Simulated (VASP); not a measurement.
Here is a VASP 6.6.1 calculation.

Contents of INCAR:

```
ALGO     = Normal         # electronic algorithm
EDIFF    = 1E-7           # SCF threshold, eV
EDIFFG   = -0.01          # ionic threshold
ENCUT    = 500            # plane-wave cutoff, eV
GGA      = PE             # functional
GGA_COMPAT= False        
IBRION   = 2              # ionic algorithm
ISIF     = 3              # what is computed and relaxed
ISMEAR   = 0              # smearing method
LASPH    = True           # aspherical terms in the spheres
LCHARG   = False          # write CHGCAR
LREAL    = False          # projectors in reciprocal space
LWAVE    = False          # write WAVECAR
NELM     = 120            # most SCF steps
NELMIN   = 4            
NSW      = 100            # ionic steps
PREC     = Accurate       # precision mode
SIGMA    = 0.1            # smearing width, eV
```

The input KPOINTS:

```
k-points
0
Gamma
  10 10 10
```

The input POSCAR:

```
NaH6
1.0
    3.8343243328      0.0000000000      0.0000000000
    0.0000000000      3.8343243328      0.0000000000
    0.0000000000      0.0000000000      3.8343243328
Na H
1 6
Direct
    0.5000000000      0.5000000000      0.5000000000
    0.0000000000      0.0000000000      0.3903593600
    0.0000000000      0.0000000000      0.6096406400
    0.3903593600      0.0000000000      0.0000000000
    0.6096406400      0.0000000000      0.0000000000
    0.0000000000      0.3903593600      0.0000000000
    0.0000000000      0.6096406400      0.0000000000
```

Potentials or basis: VASP PAW PBE potentials, release 64 (Na_pv, H).

Run with:

```console
$ cat potpaw_PBE.64/Na_pv/POTCAR potpaw_PBE.64/H/POTCAR > POTCAR
$ mpirun -np 1 vasp_std > vasp.out
```

Q: Predict the relaxed volume.

A: 8.71 Å³/atom.

Q: Estimate the relaxed cell.

A: a = 3.936 Å, b = 3.936 Å, c = 3.936 Å, α = 90.00°, β = 90.00°, γ = 90.00°.

Q: Estimate the space group after relaxing (to 0.1 Å).

A: Pm-3m (No. 221).

Final structure:
```yaml
crystal:
  lattice:
    - [3.93595, 0.00000, 0.00000]
    - [0.00000, 3.93595, 0.00000]
    - [0.00000, 0.00000, 3.93595]
  atoms:
    - { symbol: Na, position: [0.50000, 0.50000, 0.50000] }
    - { symbol: H, position: [0.00000, 0.00000, 0.39571] }
    - { symbol: H, position: [0.00000, 0.00000, 0.60429] }
    - { symbol: H, position: [0.39571, 0.00000, 0.00000] }
    - { symbol: H, position: [0.60429, 0.00000, 0.00000] }
    - { symbol: H, position: [0.00000, 0.39571, 0.00000] }
    - { symbol: H, position: [0.00000, 0.60429, 0.00000] }
```

Caveat: an odd number of electrons without spin polarisation forces a metal; a magnetic or distorted state may lie lower.

The PBE cell relaxation behind this (7 atoms in its input) took 85 s of wall time on one MPI rank of Intel Xeon (Emerald Rapids). The host was shared, so the time is rough.
